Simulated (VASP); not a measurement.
# WSeS in VASP: single point with LDA

Aim: the single point of WSeS with LDA.

Everything below comes from runs of VASP 6.6.1. Logs are shortened: lines on timing, memory, paths and dates and some standing lists are left out, and cuts for length are marked.

## (1) The cell of the first run

The cell holds a sheet with vacuum, 3 atoms: a = 3.186 Å, b = 3.186 Å, c = 30.200 Å, α = 90.00°, β = 90.00°, γ = 120.00°.

## (2) Single point, LDA

File INCAR:

```
ALGO     = Normal         # electronic algorithm
DIPOL    = 0.5 0.5 0.284
EDIFF    = 1E-6           # SCF threshold, eV
ENCUT    = 400            # plane-wave cutoff, eV
GGA      = CA             # functional
GGA_COMPAT= F            
IDIPOL   = 3            
ISIF     = 2              # what is computed and relaxed
ISMEAR   = 0              # smearing method
LASPH    = T              # aspherical terms in the spheres
LCHARG   = F              # write CHGCAR
LDIPOL   = T            
LREAL    = F              # projectors in reciprocal space
LWAVE    = F              # write WAVECAR
NBANDS   = 20             # bands
NELM     = 120            # most SCF steps
NELMDL   = -8           
PREC     = Accurate       # precision mode
SIGMA    = 0.03           # smearing width, eV
```

File KPOINTS:

```
k-points
0
Gamma
  12 12 1
```

File POSCAR:

```
WSeS
1.0
    3.1856138055      0.0000000000      0.0000000000
   -1.5928069027      2.7588224822      0.0000000000
    0.0000000000      0.0000000000     30.1999999990
S W Se
1 1 1
Direct
    0.6666666667      0.3333333333      0.2315418608
    0.3333333333      0.6666666667      0.2821058811
    0.6666666667      0.3333333333      0.3383390131
```

Potentials or basis: VASP PAW LDA potentials, release 64 (S, W_sv, Se).

Started as:

```
> cat potpaw_LDA.64/S/POTCAR potpaw_LDA.64/W_sv/POTCAR potpaw_LDA.64/Se/POTCAR > POTCAR
> mpirun -np 1 vasp_std > vasp.out
```

OUTCAR:

```text
EDIFF = 1E-6
   ENCUT = 400
   GGA = CA
   ISIF = 2
   ISMEAR = 0
   LASPH = T
   LREAL = F
   NELM = 120
   NELMDL = -8
   PREC = Accurate

 ion  position               nearest neighbor table
   1  0.667  0.333  0.232-   2 2.39   2 2.39   2 2.39
   2  0.333  0.667  0.282-   1 2.39   1 2.39   1 2.39   3 2.50   3 2.50   3 2.50
   3  0.667  0.333  0.338-   2 2.50   2 2.50   2 2.50

  LATTYP: Found a hexagonal cell.
 ALAT       =     3.1856138055
 C/A-ratio  =     9.4801196388

  Lattice vectors:

 A1 = (   3.1856138055,   0.0000000000,   0.0000000000)
 A2 = (  -1.5928069027,   2.7588224822,   0.0000000000)
 A3 = (   0.0000000000,   0.0000000000,  30.1999999990)

Analysis of symmetry for initial positions (statically):
=====================================================================
 Subroutine PRICEL returns:
 Original cell was already a primitive cell.

 Routine SETGRP: Setting up the symmetry group for a
 hexagonal supercell.

 Subroutine GETGRP returns: Found  6 space group operations
 (whereof  6 operations were pure point group operations)
 out of a pool of 24 trial point group operations.

The static configuration has the point symmetry C_3v.

Analysis of symmetry for dynamics (positions and initial velocities):
=====================================================================
 Subroutine PRICEL returns:
 Original cell was already a primitive cell.

 Routine SETGRP: Setting up the symmetry group for a
 hexagonal supercell.

 Subroutine GETGRP returns: Found  6 space group operations
 (whereof  6 operations were pure point group operations)
 out of a pool of 24 trial point group operations.

The dynamic configuration has the point symmetry C_3v.

 Subroutine INISYM returns: Found  6 space group operations
 (whereof  6 operations are pure point group operations),
 and found     1 'primitive' translations

----------------------------------------------------------------------------------------

                                     Primitive cell

  volume of cell :     265.4140

  direct lattice vectors                    reciprocal lattice vectors
     3.185613806  0.000000000  0.000000000     0.313911246  0.181236743  0.000000000
    -1.592806903  2.758822482  0.000000000     0.000000000  0.362473485  0.000000000
     0.000000000  0.000000000 30.199999999     0.000000000  0.000000000  0.033112583

  length of vectors
     3.185613806  3.185613805 30.199999999     0.362473485  0.362473485  0.033112583

  position of ions in fractional coordinates (direct lattice)
     0.666666667  0.333333333  0.231541861
     0.333333333  0.666666667  0.282105881
     0.666666667  0.333333333  0.338339013

  ion indices of the primitive-cell ions
   primitive index   ion index
                 1           1
                 2           2
                 3           3

----------------------------------------------------------------------------------------

 KPOINTS: k-points

Automatic generation of k-mesh.
 Grid dimensions read from file:
 generate k-points for:   12   12    1

 Generating k-lattice:

  Cartesian coordinates                     Fractional coordinates (reciprocal lattice)
     0.026159271  0.015103062  0.000000000     0.083333333  0.000000000  0.000000000
     0.000000000  0.030206124  0.000000000     0.000000000  0.083333333  0.000000000
     0.000000000  0.000000000  0.033112583     0.000000000  0.000000000  1.000000000

  Length of vectors
     0.030206124  0.030206124  0.033112583

  Shift w.r.t. Gamma in fractional coordinates (k-lattice)
     0.000000000  0.000000000  0.000000000

 Subroutine IBZKPT returns following result:
 ===========================================

 Found     19 irreducible k-points:

 Following reciprocal coordinates:
            Coordinates               Weight
  0.000000  0.000000  0.000000      1.000000
  0.083333 -0.000000  0.000000      6.000000
  0.166667 -0.000000  0.000000      6.000000
  0.250000  0.000000  0.000000      6.000000
  0.333333 -0.000000  0.000000      6.000000
  0.416667 -0.000000  0.000000      6.000000
[... 11 lines left out ...]
  0.333333  0.250000  0.000000     12.000000
  0.333333  0.333333  0.000000      2.000000
   k-points           NKPTS =     19   k-points in BZ     NKDIM =     19   number of bands    NBANDS=     20
   number of dos      NEDOS =    301   number of ions     NIONS =      3
   total plane-waves  NPLWV = 115200
   dimension x,y,z NGX =    24 NGY =   24 NGZ =  200
   dimension x,y,z NGXF=    48 NGYF=   48 NGZF=  400
   ions per type =               1   1   1
   NGX,Y,Z   is equivalent  to a cutoff of  12.52, 12.52, 11.01 a.u.
   NGXF,Y,Z  is equivalent  to a cutoff of  25.05, 25.05, 22.02 a.u.
 SYSTEM =  unknown system
   PREC   = accura    normal or accurate (medium, high low for compatibility)
   ISTART =      0    job   : 0-new  1-cont  2-samecut
   ICHARG =      2    charge: 1-file 2-atom 10-const
   ISPIN  =      1    spin polarized calculation?
   LNONCOLLINEAR =      F non collinear calculations
   LSORBIT =      F    spin-orbit coupling
   LASPH  =      T    aspherical Exc in radial PAW
   ENCUT  =  400.0 eV  29.40 Ry    5.42 a.u.   5.19  5.19 49.25*2*pi/ulx,y,z
   NELM   =    120;   NELMIN=  2; NELMDL= -8     # of ELM steps
   EDIFF  = 0.1E-05   stopping-criterion for ELM
   LREAL  =      F    real-space projection
   EDIFFG = 0.1E-04   stopping-criterion for IOM
   NSW    =      0    number of steps for IOM
   IBRION =     -1    ionic relax: 0-MD 1-quasi-New 2-CG
   NFREE  =      0    steps in history (QN), initial steepest desc. (CG)
   ISIF   =      2    stress and relaxation
   ISYM   =      2    0-nonsym 1-usesym 2-fastsym
   POTIM  = 0.5000    time-step for ionic-motion
   TEBEG  =    0.0;   TEEND  =   0.0 temperature during run
   PSTRESS=    0.0 pullay stress
   NELECT =      26.0000    total number of electrons
   NUPDOWN=      -1.0000    fix difference up-down
   EMIN   =  10.00;   EMAX   =-10.00  energy-range for DOS
   EFERMI =   0.00;   METHOD = LEGACY
   ISMEAR =     0;   SIGMA  =   0.03  broadening in eV -4-tet -1-fermi 0-gaus
   EFERMI_NEDOS =   21; number of points for ismear=-14 and -15
   IALGO  =     38    algorithm
   IMIX   =      4    mixing-type and parameters
     AMIX     =   0.40;   BMIX     =  1.00
     AMIX_MAG =   1.60;   BMIX_MAG =  1.00
  volume/ion in A,a.u.               =      88.47       597.03
  Fermi-wavevector in a.u.,A,eV,Ry     =   0.754672  1.426123  7.748915  0.569529
  Thomas-Fermi vector in A             =   1.852392
   LORBIT       =      0    0 simple, 1 ext, 2 COOP (PROOUT), +10 PAW based schemes
   GGA     = CA    functional components
   LHFCALC =     F    Hartree Fock is set to
   AEXX    =    0.0000 exact exchange contribution
   IVDW    =     0    specifies the selected vdW correction
   LEPSILON=     F    determine dielectric tensor
   LRPA    =     F    only Hartree local field effects (RPA)
 non-spin polarized calculation
 Gauss-broadening in eV      SIGMA  =   0.03
  energy-cutoff  :      400.00
  volume of cell :      265.41
 maximum number of plane-waves:      4859
 NGX is ok and might be reduce to    24

 number of electron      25.9999999 magnetization

 dipolmoment           0.000000      0.000000     -0.032749 electrons x Angstroem

 Free energy of the ion-electron system (eV)
  ---------------------------------------------------
  ext. energy  EPLUGINS =         0.00000000
  ---------------------------------------------------
  free energy    TOTEN  =       -25.10998365 eV

  energy without entropy =      -25.10998365  energy(sigma->0) =      -25.10998365

 E-fermi :  -2.8089     XC(G=0):  -2.7162

 val. band max:       -3.1243451926   @ k =   0.3333   0.3333   0.0000
 cond. band min:      -1.2890479463   @ k =   0.1667   0.1667   0.0000
 fundamental gap:      1.8352972464
 Fermi energy:        -2.8088823455

 k-point     1 :       0.0000    0.0000    0.0000
  band No.  band energies     occupation
      1     -76.5523      2.00000
      2     -41.1115      2.00000
      3     -40.9087      2.00000
      4     -40.9087      2.00000
      5     -18.0984      2.00000
      6     -16.4641      2.00000
[... 12 lines left out ...]
     19       2.2696      0.00000
     20       2.4484      0.00000

 k-point     2 :       0.0833   -0.0000    0.0000
  band No.  band energies     occupation
      1     -76.5511      2.00000
      2     -41.1072      2.00000
      3     -40.9320      2.00000
      4     -40.9141      2.00000
      5     -17.9812      2.00000
      6     -16.4120      2.00000
[... 12 lines left out ...]
     19       2.5047      0.00000
     20       2.5996      0.00000

 k-point     3 :       0.1667   -0.0000    0.0000
  band No.  band energies     occupation
      1     -76.5479      2.00000
      2     -41.0953      2.00000
      3     -40.9953      2.00000
      4     -40.9288      2.00000
      5     -17.6456      2.00000
      6     -16.2639      2.00000
[... 12 lines left out ...]
     19       2.9487      0.00000
     20       3.0135      0.00000

 k-point     4 :       0.2500    0.0000    0.0000
  band No.  band energies     occupation
      1     -76.5436      2.00000
      2     -41.0808      2.00000
      3     -41.0787      2.00000
      4     -40.9489      2.00000
      5     -17.1414      2.00000
      6     -16.0450      2.00000
[... 314 lines left out ...]
 k-point    18 :       0.3333    0.2500    0.0000
  band No.  band energies     occupation
      1     -76.5334      2.00000
      2     -41.1891      2.00000
      3     -41.0871      2.00000
      4     -41.0403      2.00000
      5     -15.6320      2.00000
      6     -15.3601      2.00000
[... 12 lines left out ...]
     19       4.5100      0.00000
     20       5.7519      0.00000

 k-point    19 :       0.3333    0.3333    0.0000
  band No.  band energies     occupation
      1     -76.5328      2.00000
      2     -41.1625      2.00000
      3     -41.1280      2.00000
      4     -41.0381      2.00000
      5     -15.5382      2.00000
      6     -15.3008      2.00000
[... 12 lines left out ...]
     19       3.8612      0.00000
     20       6.0040      0.00000

------------------------ aborting loop because EDIFF is reached ----------------------------------------

 vacuum level on the upper side and lower side of the slab       (xc-potential included)        -0.338         0.323

  FORCE on cell =-STRESS in cart. coord.  units (eV):
  Direction    XX          YY          ZZ          XY          YZ          ZX
  --------------------------------------------------------------------------------------
  -------------------------------------------------------------------------------------
  Total        0.1888846      0.1888846      0.2296118      0.0000000      0.0000000      0.0000000
  in kB        1.1402062      1.1402062      1.3860563      0.0000000      0.0000000      0.0000000
  external PRESSURE =       1.2221562 kB  Pullay stress =       0.0000000 kB

 VOLUME and BASIS-vectors are now :
 -----------------------------------------------------------------------------
  energy-cutoff  :      400.00
  volume of cell :      265.41
      direct lattice vectors                 reciprocal lattice vectors
     3.185613806  0.000000000  0.000000000     0.313911246  0.181236743  0.000000000
    -1.592806903  2.758822482  0.000000000     0.000000000  0.362473485  0.000000000
     0.000000000  0.000000000 30.199999999     0.000000000  0.000000000  0.033112583

 POSITION                                       TOTAL-FORCE (eV/Angst)
 -----------------------------------------------------------------------------------
      1.59281      0.91961      6.99256        -0.000000     -0.000000     -0.047819
     -0.00000      1.83921      8.51960         0.000000     -0.000000     -0.059776
      1.59281      0.91961     10.21784        -0.000000      0.000000      0.107595
 -----------------------------------------------------------------------------------
    total drift:                               -0.000000      0.000000     -0.000258

  FREE ENERGIE OF THE ION-ELECTRON SYSTEM (eV)
  ---------------------------------------------------
  free  energy   TOTEN  =       -25.1099836511 eV

  energy  without entropy=      -25.1099836511  energy(sigma->0) =      -25.10998365

 vacuum level on the upper side and lower side of the slab         2.210         2.885
```

It took 2.7 min on 1 thread of Intel Xeon 8481C, shared host; peak memory 0.3 GiB.

What came out:

| Quantity | Value |
| --- | --- |
| Free energy | -25.1100 eV |
| Largest force | 0.108 eV/Å |
| Band gap on the k mesh | 1.84 eV (least direct gap 1.89 eV) |

Forces on the atoms (eV/Å):
```
S    0.000  0.000 -0.048
W    0.000  0.000 -0.060
Se   0.000  0.000  0.108
```

Caveat: spin-orbit coupling is left out, which moves the levels of the heavy elements.
